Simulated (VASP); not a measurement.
Gd: single point with PBE

Crystal: Gd.

```
Gd
1.0
     0.00000    2.58582    2.58582
     2.58582    0.00000    2.58582
     2.58582    2.58582    0.00000
Gd
1
Direct
  0.00000 0.00000 0.00000
```

This isn't the form of Gd at room conditions, which is hcp.

```json
{"Program": "VASP 6.6.1", "Task": "single point", "Functional": "PBE", "Potentials or basis": "VASP PAW PBE potentials, release 64 (Gd)", "Cutoff": "520 eV", "k mesh": "11 × 11 × 11", "Occupations": "fermi-dirac, width 0.05 eV", "Spin": "collinear spin, ferromagnetic start", "Starting moments": "[3.01] μB", "Fixed moment": "3.01 μB", "Dipole correction": "no", "Further INCAR settings": "ALGO = Normal; EDIFF = 1e-06; NBANDS = 19"}
```

```yaml
Pressure: 4.6 GPa
Net_moment: 3.01 μB per cell
Site_moments: Gd +4.47 μB
Valence_electrons_inside_the_program's_atomic_spheres: Gd 15.32
```

Run time: 74 s on 1 thread of AMD EPYC 9R45 96-Core Processor (Zen 5), on a shared host, peak memory 0.19 GiB.

Caveat: the cell stands under pressure; the total moment is fixed, so each spin has its own Fermi level and the state may be an excited one. The state reached can hang on the start; a lower one may exist.
